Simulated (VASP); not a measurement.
# ZnSe (F-43m) in VASP: a series of runs

Aim: see how the results for ZnSe move with the level of theory and the settings. Levels: PBE0, PBE. Tasks: single point.

All numbers are computed with VASP 6.6.1; they aren't measurements. Logs are shortened: lines on timing, memory, paths and dates and some standing lists are left out, and cuts for length are marked.

**1. The cell of the first run**

It takes space group F-43m (No. 216, cubic). The conventional cell has a = 5.742 Å, b = 5.742 Å, c = 5.742 Å, α = 90.00°, β = 90.00°, γ = 90.00°. Within 3.3 Å of Se (site symmetry -43m) lie 4 Zn at 2.49 Å. Zn (site symmetry -43m) has 4 Se at 2.49 Å within 3.3 Å.

**2. Single point, PBE0**

Contents of POSCAR:

```
ZnSe
1.0
    0.0000000000      2.8710911185      2.8710911185
    2.8710911185      0.0000000000      2.8710911185
    2.8710911185      2.8710911185      0.0000000000
Se Zn
1 1
Direct
    0.7500000000      0.7500000000      0.7500000000
    0.0000000000      0.0000000000      0.0000000000
```

Contents of INCAR.step1:

```
PREC     = Accurate       # precision mode
ENCUT    = 520            # plane-wave cutoff, eV
EDIFF    = 1E-5           # SCF threshold, eV
ISMEAR   = -1             # smearing method
SIGMA    = 0.05           # smearing width, eV
LREAL    = False          # projectors in reciprocal space
LASPH    = True           # aspherical terms in the spheres
NELM     = 60             # most SCF steps
ALGO     = Normal         # electronic algorithm
ISIF     = 2              # what is computed and relaxed
LWAVE    = True           # write WAVECAR
LCHARG   = False          # write CHGCAR
GGA      = PE             # functional
NBANDS   = 16             # bands
```

Contents of INCAR.step2:

```
PREC     = Accurate       # precision mode
ENCUT    = 520            # plane-wave cutoff, eV
EDIFF    = 1E-6           # SCF threshold, eV
ISMEAR   = -1             # smearing method
SIGMA    = 0.05           # smearing width, eV
LREAL    = False          # projectors in reciprocal space
LASPH    = True           # aspherical terms in the spheres
NELM     = 60             # most SCF steps
ALGO     = Normal         # electronic algorithm
ISIF     = 2              # what is computed and relaxed
LWAVE    = False          # write WAVECAR
LCHARG   = False          # write CHGCAR
GGA      = PE             # functional
LHFCALC  = True           # exact exchange
AEXX     = 0.25           # exact-exchange fraction
PRECFOCK = Normal       
ISTART   = 1            
NBANDS   = 16             # bands
```

Contents of KPOINTS:

```
Automatic mesh
0
Gamma
  4 4 4
```

Potentials or basis: VASP PAW PBE potentials, release 64 (Se, Zn).

Run with:

```bash
$ cat potpaw_PBE.64/Se/POTCAR potpaw_PBE.64/Zn/POTCAR > POTCAR
$ cp INCAR.step1 INCAR
$ mpirun -np 1 vasp_std > vasp.out
$ cp INCAR.step2 INCAR
$ mpirun -np 1 vasp_std > vasp.out
```

OUTCAR:

```text
PREC = Accurate
   ENCUT = 520
   EDIFF = 1E-6
   ISMEAR = -1
   LREAL = False
   LASPH = True
   NELM = 60
   ISIF = 2
   GGA = PE
   LHFCALC = True
   AEXX = 0.25
   PRECFOCK = Normal
   ISTART = 1

 ion  position               nearest neighbor table
   1  0.750  0.750  0.750-   2 2.49   2 2.49   2 2.49   2 2.49
   2  0.000  0.000  0.000-   1 2.49   1 2.49   1 2.49   1 2.49

  LATTYP: Found a face centered cubic cell.
 ALAT       =     5.7421822370

  Lattice vectors:

 A1 = (   0.0000000000,   2.8710911185,   2.8710911185)
 A2 = (   2.8710911185,   0.0000000000,   2.8710911185)
 A3 = (   2.8710911185,   2.8710911185,   0.0000000000)

Analysis of symmetry for initial positions (statically):
=====================================================================
 Subroutine PRICEL returns:
 Original cell was already a primitive cell.

 Routine SETGRP: Setting up the symmetry group for a
 face centered cubic supercell.

 Subroutine GETGRP returns: Found 24 space group operations
 (whereof 24 operations were pure point group operations)
 out of a pool of 48 trial point group operations.

The static configuration has the point symmetry T_d .

Analysis of symmetry for dynamics (positions and initial velocities):
=====================================================================
 Subroutine PRICEL returns:
 Original cell was already a primitive cell.

 Routine SETGRP: Setting up the symmetry group for a
 face centered cubic supercell.

 Subroutine GETGRP returns: Found 24 space group operations
 (whereof 24 operations were pure point group operations)
 out of a pool of 48 trial point group operations.

The dynamic configuration has the point symmetry T_d .

 Subroutine INISYM returns: Found 24 space group operations
 (whereof 24 operations are pure point group operations),
 and found     1 'primitive' translations

----------------------------------------------------------------------------------------

                                     Primitive cell

  volume of cell :      47.3338

  direct lattice vectors                    reciprocal lattice vectors
     0.000000000  2.871091118  2.871091118    -0.174149819  0.174149819  0.174149819
     2.871091118  0.000000000  2.871091118     0.174149819 -0.174149819  0.174149819
     2.871091118  2.871091118  0.000000000     0.174149819  0.174149819 -0.174149819

  length of vectors
     4.060335999  4.060335999  4.060335999     0.301636335  0.301636335  0.301636335

  position of ions in fractional coordinates (direct lattice)
     0.750000000  0.750000000  0.750000000
     0.000000000  0.000000000  0.000000000

  ion indices of the primitive-cell ions
   primitive index   ion index
                 1           1
                 2           2

----------------------------------------------------------------------------------------

 KPOINTS: Automatic mesh

Automatic generation of k-mesh.
 Grid dimensions read from file:
 generate k-points for:    4    4    4

 Generating k-lattice:

  Cartesian coordinates                     Fractional coordinates (reciprocal lattice)
    -0.043537455  0.043537455  0.043537455     0.250000000  0.000000000  0.000000000
     0.043537455 -0.043537455  0.043537455     0.000000000  0.250000000  0.000000000
     0.043537455  0.043537455 -0.043537455     0.000000000  0.000000000  0.250000000

  Length of vectors
     0.075409084  0.075409084  0.075409084

  Shift w.r.t. Gamma in fractional coordinates (k-lattice)
     0.000000000  0.000000000  0.000000000

 Subroutine IBZKPT returns following result:
 ===========================================

 Found      8 irreducible k-points:

 Following reciprocal coordinates:
            Coordinates               Weight
  0.000000  0.000000  0.000000      1.000000
  0.250000  0.000000  0.000000      8.000000
  0.500000  0.000000  0.000000      4.000000
  0.250000  0.250000  0.000000      6.000000
  0.500000  0.250000  0.000000     24.000000
 -0.250000  0.250000  0.000000     12.000000
  0.500000  0.500000  0.000000      3.000000
 -0.250000  0.500000  0.250000      6.000000
   k-points           NKPTS =      8   k-points in BZ     NKDIM =     64   number of bands    NBANDS=     16
   number of dos      NEDOS =    301   number of ions     NIONS =      2
   total plane-waves  NPLWV =  27000
   dimension x,y,z NGX =    30 NGY =   30 NGZ =   30
   dimension x,y,z NGXF=    60 NGYF=   60 NGZF=   60
   ions per type =               1   1
   NGX,Y,Z   is equivalent  to a cutoff of  12.28, 12.28, 12.28 a.u.
   NGXF,Y,Z  is equivalent  to a cutoff of  24.57, 24.57, 24.57 a.u.
 SYSTEM =  unknown system
   PREC   = accura    normal or accurate (medium, high low for compatibility)
   ISTART =      1    job   : 0-new  1-cont  2-samecut
   ICHARG =      0    charge: 1-file 2-atom 10-const
   ISPIN  =      1    spin polarized calculation?
   LNONCOLLINEAR =      F non collinear calculations
   LSORBIT =      F    spin-orbit coupling
   LASPH  =      T    aspherical Exc in radial PAW
   ENCUT  =  520.0 eV  38.22 Ry    6.18 a.u.   7.55  7.55  7.55*2*pi/ulx,y,z
   NELM   =     60;   NELMIN=  2; NELMDL=  0     # of ELM steps
   EDIFF  = 0.1E-05   stopping-criterion for ELM
   LREAL  =      F    real-space projection
   EDIFFG = 0.1E-04   stopping-criterion for IOM
   NSW    =      0    number of steps for IOM
   IBRION =     -1    ionic relax: 0-MD 1-quasi-New 2-CG
   NFREE  =      0    steps in history (QN), initial steepest desc. (CG)
   ISIF   =      2    stress and relaxation
   ISYM   =      3    0-nonsym 1-usesym 2-fastsym
   POTIM  = 0.5000    time-step for ionic-motion
   TEBEG  =    0.0;   TEEND  =   0.0 temperature during run
   PSTRESS=    0.0 pullay stress
   NELECT =      18.0000    total number of electrons
   NUPDOWN=      -1.0000    fix difference up-down
   EMIN   =  10.00;   EMAX   =-10.00  energy-range for DOS
   EFERMI =   0.00;   METHOD = LEGACY
   ISMEAR =    -1;   SIGMA  =   0.05  broadening in eV -4-tet -1-fermi 0-gaus
   EFERMI_NEDOS =   21; number of points for ismear=-14 and -15
   IALGO  =     38    algorithm
   IMIX   =      1    mixing-type and parameters
     AMIX     =   0.40;   BMIX     =  1.00
     AMIX_MAG =   1.60;   BMIX_MAG =  1.00
  volume/ion in A,a.u.               =      23.67       159.71
  Fermi-wavevector in a.u.,A,eV,Ry     =   1.186066  2.241339 19.140016  1.406751
  Thomas-Fermi vector in A             =   2.322246
   LORBIT       =      0    0 simple, 1 ext, 2 COOP (PROOUT), +10 PAW based schemes
   GGA     = PE    functional components
   LHFCALC =     T    Hartree Fock is set to
   PRECFOCK=normal    Normal, Fast or Accurate (Low or Medium for compatibility)
   ENCUT4O =  -1.0   cutoff for four orbital integrals eV
   NKREDX  =     1    reduce k-point grid by
   NKREDY  =     1    reduce k-point grid by
   NKREDZ  =     1    reduce k-point grid by
   AEXX    =    0.2500 exact exchange contribution
   HFSCREEN=    0.0000 screening length (either q_TF or 0.3 A-1)
   HFSCREENC=   0.0000 screening length for correlation (either q_TF or 0.3 A-1)
   ENCUTFOCK=  -1.0 apply spherical cutoff to Coloumb kernel
   IVDW    =     0    specifies the selected vdW correction
   LEPSILON=     F    determine dielectric tensor
   LRPA    =     F    only Hartree local field effects (RPA)
 non-spin polarized calculation
  energy-cutoff  :      520.00
  volume of cell :       47.33
 maximum number of plane-waves:      1287
  NGX = 24; NGY = 24; NGZ = 24

 number of electron      18.0000015 magnetization

 Free energy of the ion-electron system (eV)
  ---------------------------------------------------
  ext. energy  EPLUGINS =         0.00000000
  ---------------------------------------------------
  free energy    TOTEN  =        -7.95236703 eV

  energy without entropy =       -7.95236703  energy(sigma->0) =       -7.95236703

 E-fermi :   1.3792     XC(G=0):  -7.2129

 val. band max:        0.2692564949   @ k =   0.0000   0.0000   0.0000
 cond. band min:       3.2231298754   @ k =   0.0000   0.0000   0.0000
 fundamental gap:      2.9538733805
 Fermi energy:         1.3792200724

 k-point     1 :       0.0000    0.0000    0.0000
  band No.  band energies     occupation
      1     -13.8887      2.00000
      2      -7.8521      2.00000
      3      -7.8521      2.00000
      4      -7.8521      2.00000
      5      -7.5546      2.00000
      6      -7.5546      2.00000
[... 8 lines left out ...]
     15      13.6432      0.00000
     16      13.6432      0.00000

 k-point     2 :       0.2500    0.0000    0.0000
  band No.  band energies     occupation
      1     -13.5205      2.00000
      2      -7.8104      2.00000
      3      -7.8104      2.00000
      4      -7.7430      2.00000
      5      -7.5550      2.00000
      6      -7.5550      2.00000
[... 8 lines left out ...]
     15      12.5816      0.00000
     16      12.8188      0.00000

 k-point     3 :       0.5000    0.0000    0.0000
  band No.  band energies     occupation
      1     -13.0938      2.00000
      2      -7.7792      2.00000
      3      -7.7792      2.00000
      4      -7.5426      2.00000
      5      -7.5426      2.00000
      6      -7.3862      2.00000
[... 8 lines left out ...]
     15      15.3673      0.00000
     16      15.3673      0.00000

 k-point     4 :       0.2500    0.2500    0.0000
  band No.  band energies     occupation
      1     -13.3973      2.00000
      2      -7.7884      2.00000
      3      -7.7617      2.00000
      4      -7.7617      2.00000
      5      -7.5699      2.00000
      6      -7.5359      2.00000
[... 8 lines left out ...]
     15      14.5455      0.00000
     16      15.9956      0.00000

 k-point     5 :       0.5000    0.2500    0.0000
  band No.  band energies     occupation
      1     -12.9692      2.00000
      2      -7.7538      2.00000
      3      -7.7155      2.00000
      4      -7.6177      2.00000
      5      -7.5347      2.00000
      6      -7.3742      2.00000
[... 8 lines left out ...]
     15      15.5358      0.00000
     16      16.3078      0.00000

 k-point     6 :      -0.2500    0.2500    0.0000
  band No.  band energies     occupation
      1     -13.1123      2.00000
      2      -7.7624      2.00000
      3      -7.7571      2.00000
      4      -7.5880      2.00000
      5      -7.5648      2.00000
      6      -7.4694      2.00000
[... 8 lines left out ...]
     15      14.2328      0.00000
     16      16.2984      0.00000

 k-point     7 :       0.5000    0.5000    0.0000
  band No.  band energies     occupation
      1     -12.8279      2.00000
      2      -7.7323      2.00000
      3      -7.6543      2.00000
      4      -7.6543      2.00000
      5      -7.5171      2.00000
      6      -7.3435      2.00000
[... 8 lines left out ...]
     15      16.2238      0.00000
     16      16.6470      0.00000

 k-point     8 :      -0.2500    0.5000    0.2500
  band No.  band energies     occupation
      1     -12.8243      2.00000
      2      -7.7241      2.00000
      3      -7.6985      2.00000
      4      -7.5872      2.00000
      5      -7.5620      2.00000
      6      -7.2473      2.00000
[... 8 lines left out ...]
     15      16.0789      0.00000
     16      16.2347      0.00000

------------------------ aborting loop because EDIFF is reached ----------------------------------------

  FORCE on cell =-STRESS in cart. coord.  units (eV):
  Direction    XX          YY          ZZ          XY          YZ          ZX
  --------------------------------------------------------------------------------------
  -------------------------------------------------------------------------------------
  Total       -0.3886065     -0.3886065     -0.3886065      0.0000000     -0.0000000      0.0000000
  in kB      -13.1537533    -13.1537533    -13.1537533      0.0000000     -0.0000000      0.0000000
  external PRESSURE =     -13.1537533 kB  Pullay stress =       0.0000000 kB

 VOLUME and BASIS-vectors are now :
 -----------------------------------------------------------------------------
  energy-cutoff  :      520.00
  volume of cell :       47.33
      direct lattice vectors                 reciprocal lattice vectors
     0.000000000  2.871091118  2.871091118    -0.174149819  0.174149819  0.174149819
     2.871091118  0.000000000  2.871091118     0.174149819 -0.174149819  0.174149819
     2.871091118  2.871091118  0.000000000     0.174149819  0.174149819 -0.174149819

 POSITION                                       TOTAL-FORCE (eV/Angst)
 -----------------------------------------------------------------------------------
      4.30664      4.30664      4.30664        -0.000000     -0.000000     -0.000000
      0.00000      0.00000      0.00000         0.000000      0.000000      0.000000
 -----------------------------------------------------------------------------------
    total drift:                               -0.000191     -0.000171     -0.000116

  FREE ENERGIE OF THE ION-ELECTRON SYSTEM (eV)
  ---------------------------------------------------
  free  energy   TOTEN  =        -7.9523670284 eV

  energy  without entropy=       -7.9523670283  energy(sigma->0) =       -7.95236703
```

It took 4.1 min on 1 thread of Intel Xeon Platinum 8488C (Sapphire Rapids), shared host; peak memory 0.18 GiB.

What came out:

- Free energy: -7.9524 eV
- Pressure: -1.3 GPa
- Band gap on the k mesh: 2.95 eV

Caveat: the k points lie up to 0.47 Å⁻¹ apart; the PAW data sets were made with another functional, which shifts forces and pressure a little.

(Part 1 of 2 ends here.)
